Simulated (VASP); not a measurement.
# SiNi (P2_13) in VASP: single point with PBEsol

Aim: the single point of SiNi with PBEsol.

Program: VASP 6.6.1. These are calculated values, not measurements. Logs are shortened: lines on timing, memory, paths and dates and some standing lists are left out, and cuts for length are marked.

### 1 The cell of the first run

It takes space group P2_13 (No. 198, cubic). The conventional cell has a = 4.468 Å, b = 4.468 Å, c = 4.468 Å, α = 90.00°, β = 90.00°, γ = 90.00°. Within 3.1 Å of Si (site symmetry 3) lie 7 Ni at 2.34 to 2.42 Å and 6 Si at 2.76 Å. Within 3.1 Å of Ni (site symmetry 3) lie 7 Si at 2.34 to 2.42 Å and 6 Ni at 2.75 Å.

### 2 Single point, PBEsol

INCAR reads:

```
PREC = Accurate
ENCUT = 600
EDIFF = 1E-6
ISMEAR = 0
SIGMA = 0.1
LREAL = False
LASPH = True
NELM = 120
ALGO = Normal
ISIF = 2
LWAVE = False
LCHARG = True
GGA = PS
LELF = True
LVHAR = True
NBANDS = 70
GGA_COMPAT = False
```

KPOINTS reads:

```
regular mesh
0
Gamma
  8 8 8
```

POSCAR reads:

```
SiNi
1.0
   -4.4679769699      4.4679769699      0.0000000000
    0.0000000000      4.4679769699     -4.4679769699
   -4.4679769699      0.0000000000     -4.4679769699
Si Ni
8 8
Direct
    0.9232322598      0.9232322598      0.2303032205
    0.4232322598      0.4232322598      0.7303032205
    0.4232322598      0.7303032205      0.9232322598
    0.9232322598      0.2303032205      0.4232322598
    0.7303032205      0.9232322598      0.9232322598
    0.2303032205      0.4232322598      0.4232322598
    0.9232322598      0.4232322598      0.9232322598
    0.4232322598      0.9232322598      0.4232322598
    0.5744952374      0.5744952374      0.2765142879
    0.0744952374      0.0744952374      0.7765142879
    0.0744952374      0.7765142879      0.5744952374
    0.5744952374      0.2765142879      0.0744952374
    0.7765142879      0.5744952374      0.5744952374
    0.2765142879      0.0744952374      0.0744952374
    0.5744952374      0.0744952374      0.5744952374
    0.0744952374      0.5744952374      0.0744952374
```

Potentials or basis: VASP PAW PBE potentials, release 64 (Si, Ni).

The run is started by

```bash
> cat potpaw_PBE.64/Si/POTCAR potpaw_PBE.64/Ni/POTCAR > POTCAR
> mpirun -np 1 vasp_std > vasp.out
```

OUTCAR:

```text
PREC = Accurate
   ENCUT = 600
   EDIFF = 1E-6
   ISMEAR = 0
   LREAL = False
   LASPH = True
   NELM = 120
   ISIF = 2
   GGA = PS

 ion  position               nearest neighbor table
   1  0.923  0.923  0.230-  10 2.34  13 2.38  15 2.38  11 2.38  16 2.42  12 2.42  14 2.42   7 2.76
                             8 2.76   3 2.76   4 2.76   6 2.76   5 2.76
   2  0.423  0.423  0.730-   9 2.34  14 2.38  16 2.38  12 2.38  15 2.42  11 2.42  13 2.42   8 2.76
                             7 2.76   3 2.76   4 2.76   5 2.76   6 2.76
   3  0.423  0.730  0.923-  12 2.34  10 2.38  15 2.38  14 2.38  16 2.42  13 2.42   9 2.42   6 2.76
                             5 2.76   7 2.76   2 2.76   8 2.76   1 2.76
   4  0.923  0.230  0.423-  11 2.34   9 2.38  16 2.38  13 2.38  15 2.42  14 2.42  10 2.42   6 2.76
                             5 2.76   8 2.76   1 2.76   7 2.76   2 2.76
   5  0.730  0.923  0.923-  14 2.34  11 2.38  16 2.38  10 2.38  15 2.42   9 2.42  12 2.42   3 2.76
                             4 2.76   8 2.76   2 2.76   1 2.76   7 2.76
   6  0.230  0.423  0.423-  13 2.34  12 2.38  15 2.38   9 2.38  16 2.42  10 2.42  11 2.42   4 2.76
                             3 2.76   7 2.76   2 2.76   1 2.76   8 2.76
   7  0.923  0.423  0.923-  16 2.34  12 2.38  13 2.38  10 2.38  11 2.42  14 2.42   9 2.42   2 2.76
                             1 2.76   4 2.76   6 2.76   5 2.76   3 2.76
   8  0.423  0.923  0.423-  15 2.34  11 2.38  14 2.38   9 2.38  13 2.42  10 2.42  12 2.42   1 2.76
                             2 2.76   3 2.76   5 2.76   6 2.76   4 2.76
   9  0.574  0.574  0.277-   2 2.34   8 2.38   4 2.38   6 2.38   5 2.42   7 2.42   3 2.42  12 2.75
                            13 2.75  14 2.75  16 2.75  15 2.75  11 2.75
  10  0.074  0.074  0.777-   1 2.34   7 2.38   3 2.38   5 2.38   6 2.42   8 2.42   4 2.42  11 2.75
                            13 2.75  14 2.75  15 2.75  16 2.75  12 2.75
  11  0.074  0.777  0.574-   4 2.34   8 2.38   5 2.38   1 2.38   2 2.42   7 2.42   6 2.42   9 2.75
                            10 2.75  13 2.75  16 2.75  14 2.75  15 2.75
  12  0.574  0.277  0.074-   3 2.34   7 2.38   6 2.38   2 2.38   1 2.42   8 2.42   5 2.42   9 2.75
                            10 2.75  14 2.75  15 2.75  13 2.75  16 2.75
  13  0.777  0.574  0.574-   6 2.34   7 2.38   1 2.38   4 2.38   3 2.42   8 2.42   2 2.42   9 2.75
                            11 2.75  12 2.75  15 2.75  16 2.75  10 2.75
  14  0.277  0.074  0.074-   5 2.34   8 2.38   2 2.38   3 2.38   4 2.42   7 2.42   1 2.42  10 2.75
                            11 2.75  12 2.75  16 2.75  15 2.75   9 2.75
  15  0.574  0.074  0.574-   8 2.34   1 2.38   6 2.38   3 2.38   5 2.42   2 2.42   4 2.42   9 2.75
                            11 2.75  14 2.75  12 2.75  13 2.75  10 2.75
  16  0.074  0.574  0.074-   7 2.34   2 2.38   5 2.38   4 2.38   3 2.42   6 2.42   1 2.42  10 2.75
                            12 2.75  13 2.75  11 2.75  14 2.75   9 2.75

  LATTYP: Found a face centered cubic cell.
 ALAT       =     8.9359539398

  Lattice vectors:

 A1 = (  -4.4679769699,   4.4679769699,   0.0000000000)
 A2 = (   0.0000000000,   4.4679769699,  -4.4679769699)
 A3 = (  -4.4679769699,   0.0000000000,  -4.4679769699)

Analysis of symmetry for initial positions (statically):
=====================================================================
 Subroutine PRICEL returns following result:

  LATTYP: Found a simple cubic cell.
 ALAT       =     4.4679769699

  Lattice vectors:

 A1 = (   0.0000000000,   0.0000000000,   4.4679769699)
 A2 = (   0.0000000000,   4.4679769699,   0.0000000000)
 A3 = (  -4.4679769699,   0.0000000000,   0.0000000000)

   2 primitive cells build up your supercell.

 Routine SETGRP: Setting up the symmetry group for a
 face centered cubic supercell.

 Subroutine GETGRP returns: Found 12 space group operations
 (whereof  3 operations were pure point group operations)
 out of a pool of 48 trial point group operations.

The static configuration has the point symmetry C_3 .
 The point group associated with its full space group is T   .

Analysis of symmetry for dynamics (positions and initial velocities):
=====================================================================
 Subroutine PRICEL returns following result:

  LATTYP: Found a simple cubic cell.
 ALAT       =     4.4679769699

  Lattice vectors:

 A1 = (   0.0000000000,   0.0000000000,   4.4679769699)
 A2 = (   0.0000000000,   4.4679769699,   0.0000000000)
 A3 = (  -4.4679769699,   0.0000000000,   0.0000000000)

   2 primitive cells build up your supercell.

 Routine SETGRP: Setting up the symmetry group for a
 face centered cubic supercell.

 Subroutine GETGRP returns: Found 12 space group operations
 (whereof  3 operations were pure point group operations)
 out of a pool of 48 trial point group operations.

The dynamic configuration has the point symmetry C_3 .
 The point group associated with its full space group is T   .

 Subroutine INISYM returns: Found 12 space group operations
 (whereof  3 operations are pure point group operations),
 and found     2 'primitive' translations

----------------------------------------------------------------------------------------

                                     Primitive cell

  volume of cell :      89.1934

  direct lattice vectors                    reciprocal lattice vectors
     0.000000000  0.000000000  4.467976970     0.000000000  0.000000000  0.223814941
     0.000000000  4.467976970  0.000000000     0.000000000  0.223814941  0.000000000
    -4.467976970  0.000000000  0.000000000    -0.223814941  0.000000000  0.000000000

  length of vectors
     4.467976970  4.467976970  4.467976970     0.223814941  0.223814941  0.223814941

  position of ions in fractional coordinates (direct lattice)
     0.846464520  0.846464520  0.153535480
     0.346464520  0.153535480  0.346464520
     0.153535480  0.653535480  0.653535480
     0.653535480  0.346464520  0.846464520
     0.148990475  0.148990475  0.851009525
     0.648990475  0.851009525  0.648990475
     0.851009525  0.351009525  0.351009525
     0.351009525  0.648990475  0.148990475

  ion indices of the primitive-cell ions
   primitive index   ion index
                 1           1
                 2           4
                 3           5
                 4           8
                 5           9
                 6          11
                 7          14
                 8          16

----------------------------------------------------------------------------------------

 KPOINTS: regular mesh

Automatic generation of k-mesh.
 Grid dimensions read from file:
 generate k-points for:    8    8    8

 Generating k-lattice:

  Cartesian coordinates                     Fractional coordinates (reciprocal lattice)
    -0.013988434  0.013988434  0.013988434     0.125000000  0.000000000  0.000000000
     0.013988434  0.013988434 -0.013988434     0.000000000  0.125000000  0.000000000
    -0.013988434 -0.013988434 -0.013988434     0.000000000  0.000000000  0.125000000

  Length of vectors
     0.024228678  0.024228678  0.024228678

  Shift w.r.t. Gamma in fractional coordinates (k-lattice)
     0.000000000  0.000000000  0.000000000

 Subroutine IBZKPT returns following result:
 ===========================================

 Found     35 irreducible k-points:

 Following reciprocal coordinates:
            Coordinates               Weight
  0.000000  0.000000  0.000000      1.000000
  0.125000  0.000000  0.000000      8.000000
  0.250000  0.000000  0.000000      8.000000
  0.375000  0.000000  0.000000      8.000000
  0.500000  0.000000  0.000000      4.000000
  0.125000  0.125000  0.000000      6.000000
[... 16 lines left out ...]
  0.250000  0.125000 -0.125000     12.000000
  0.500000  0.250000  0.125000     24.000000
 [... further k-points ...]
   k-points           NKPTS =     35   k-points in BZ     NKDIM =     35   number of bands    NBANDS=     70
   number of dos      NEDOS =    301   number of ions     NIONS =     16
   total plane-waves  NPLWV = 125000
   dimension x,y,z NGX =    50 NGY =   50 NGZ =   50
   dimension x,y,z NGXF=   100 NGYF=  100 NGZF=  100
   ions per type =               8   8
   NGX,Y,Z   is equivalent  to a cutoff of  13.16, 13.16, 13.16 a.u.
   NGXF,Y,Z  is equivalent  to a cutoff of  26.31, 26.31, 26.31 a.u.
 SYSTEM =  unknown system
   PREC   = accura    normal or accurate (medium, high low for compatibility)
   ISTART =      0    job   : 0-new  1-cont  2-samecut
   ICHARG =      2    charge: 1-file 2-atom 10-const
   ISPIN  =      1    spin polarized calculation?
   LNONCOLLINEAR =      F non collinear calculations
   LSORBIT =      F    spin-orbit coupling
   LASPH  =      T    aspherical Exc in radial PAW
   ENCUT  =  600.0 eV  44.10 Ry    6.64 a.u.  12.62 12.62 12.62*2*pi/ulx,y,z
   NELM   =    120;   NELMIN=  2; NELMDL= -5     # of ELM steps
   EDIFF  = 0.1E-05   stopping-criterion for ELM
   LREAL  =      F    real-space projection
   EDIFFG = 0.1E-04   stopping-criterion for IOM
   NSW    =      0    number of steps for IOM
   IBRION =     -1    ionic relax: 0-MD 1-quasi-New 2-CG
   NFREE  =      0    steps in history (QN), initial steepest desc. (CG)
   ISIF   =      2    stress and relaxation
   ISYM   =      2    0-nonsym 1-usesym 2-fastsym
   POTIM  = 0.5000    time-step for ionic-motion
   TEBEG  =    0.0;   TEEND  =   0.0 temperature during run
   PSTRESS=    0.0 pullay stress
   NELECT =     112.0000    total number of electrons
   NUPDOWN=      -1.0000    fix difference up-down
   EMIN   =  10.00;   EMAX   =-10.00  energy-range for DOS
   EFERMI =   0.00;   METHOD = LEGACY
   ISMEAR =     0;   SIGMA  =   0.10  broadening in eV -4-tet -1-fermi 0-gaus
   EFERMI_NEDOS =   21; number of points for ismear=-14 and -15
   IALGO  =     38    algorithm
   IMIX   =      4    mixing-type and parameters
     AMIX     =   0.40;   BMIX     =  1.00
     AMIX_MAG =   1.60;   BMIX_MAG =  1.00
  volume/ion in A,a.u.               =      11.15        75.24
  Fermi-wavevector in a.u.,A,eV,Ry     =   1.401823  2.649062 26.736922  1.965108
  Thomas-Fermi vector in A             =   2.524646
   LORBIT       =      0    0 simple, 1 ext, 2 COOP (PROOUT), +10 PAW based schemes
   GGA     = PS    functional components
   LHFCALC =     F    Hartree Fock is set to
   AEXX    =    0.0000 exact exchange contribution
   IVDW    =     0    specifies the selected vdW correction
   LEPSILON=     F    determine dielectric tensor
   LRPA    =     F    only Hartree local field effects (RPA)
 non-spin polarized calculation
 Gauss-broadening in eV      SIGMA  =   0.10
  energy-cutoff  :      600.00
  volume of cell :      178.39
 maximum number of plane-waves:      5982
   NGX = 25   NGY = 25   NGZ = 25

 number of electron     111.9999998 magnetization

 Free energy of the ion-electron system (eV)
  ---------------------------------------------------
  ext. energy  EPLUGINS =         0.00000000
  ---------------------------------------------------
  free energy    TOTEN  =      -103.17279383 eV

  energy without entropy =     -103.14975372  energy(sigma->0) =     -103.16127378

 E-fermi :  12.1976     XC(G=0): -12.7928

 val. band max:       12.1857455414   @ k =   0.5000   0.3750   0.0000
 cond. band min:      12.2346679902   @ k =   0.2500   0.1250   0.0000
 fundamental gap:      0.0489224488
 Fermi energy:        12.1976428238

 k-point     1 :       0.0000    0.0000    0.0000
  band No.  band energies     occupation
      1      -2.2246      2.00000
      2       2.0056      2.00000
      3       2.0056      2.00000
      4       2.0056      2.00000
      5       2.0056      2.00000
      6       3.2751      2.00000
[... 60 lines left out ...]
     67      16.5034      0.00000
     68      16.5045      0.00000
[... 1631 lines left out ...]
     67      15.1063      0.00000
     68      15.4278      0.00000

 [... further k-points ...]

 [bands above 68 left out]

------------------------ aborting loop because EDIFF is reached ----------------------------------------

  FORCE on cell =-STRESS in cart. coord.  units (eV):
  Direction    XX          YY          ZZ          XY          YZ          ZX
  --------------------------------------------------------------------------------------
  -------------------------------------------------------------------------------------
  Total        0.2049931      0.2049931      0.2049931      0.0000000      0.0000000      0.0000000
  in kB        1.8411406      1.8411406      1.8411406      0.0000000      0.0000000      0.0000000
  external PRESSURE =       1.8411406 kB  Pullay stress =       0.0000000 kB

 VOLUME and BASIS-vectors are now :
 -----------------------------------------------------------------------------
  energy-cutoff  :      600.00
  volume of cell :      178.39
      direct lattice vectors                 reciprocal lattice vectors
    -4.467976970  4.467976970  0.000000000    -0.111907470  0.111907470  0.111907470
     0.000000000  4.467976970 -4.467976970     0.111907470  0.111907470 -0.111907470
    -4.467976970  0.000000000 -4.467976970    -0.111907470 -0.111907470 -0.111907470

 POSITION                                       TOTAL-FORCE (eV/Angst)
 -----------------------------------------------------------------------------------
     -5.15397      8.24996     -5.15397         0.000512      0.000512      0.000512
     -5.15397      3.78198     -5.15397         0.000512      0.000512      0.000512
     -6.01597      5.15397     -7.38796        -0.000512     -0.000512      0.000512
     -6.01597      5.15397     -2.91998        -0.000512     -0.000512      0.000512
     -7.38796      7.38796     -8.24996         0.000512     -0.000512     -0.000512
     -2.91998      2.91998     -3.78198         0.000512     -0.000512     -0.000512
[... 8 lines left out ...]
     -5.13366      2.89967     -2.89967        -0.001386      0.001386     -0.001386
     -0.66569      2.89967     -2.89967        -0.001386      0.001386     -0.001386
 -----------------------------------------------------------------------------------
    total drift:                               -0.000000      0.000000     -0.000000

  FREE ENERGIE OF THE ION-ELECTRON SYSTEM (eV)
  ---------------------------------------------------
  free  energy   TOTEN  =      -103.1727938308 eV

  energy  without entropy=     -103.1497537243  energy(sigma->0) =     -103.16127378
```

Run time: 14 min. Hardware: 1 thread of Oxide Virtual Turin-like, shared host; peak memory 0.54 GiB.

What came out:

| Quantity | Value |
| --- | --- |
| Free energy | -103.1728 eV |
| Pressure | 0.2 GPa |
| Band gap on the k mesh | zero (bands 56 and 57 overlap by 1.23 eV) |

Forces in eV/Å, atoms in the order of the input:
```
Si   0.001  0.001  0.001
Si   0.001  0.001  0.001
Si  -0.001 -0.001  0.001
Si  -0.001 -0.001  0.001
Si   0.001 -0.001 -0.001
Si   0.001 -0.001 -0.001
Si  -0.001  0.001 -0.001
Si  -0.001  0.001 -0.001
Ni   0.001  0.001  0.001
Ni   0.001  0.001  0.001
Ni  -0.001 -0.001  0.001
Ni  -0.001 -0.001  0.001
Ni   0.001 -0.001 -0.001
Ni   0.001 -0.001 -0.001
Ni  -0.001  0.001 -0.001
Ni  -0.001  0.001 -0.001
```

Caveat: the PAW data sets were made with another functional, which shifts forces and pressure a little. Spin polarisation is off, so any magnetic state and its effect on volume and gap are missing.

The gap in the log of VASP goes by the Fermi energy; the results here count the filled bands.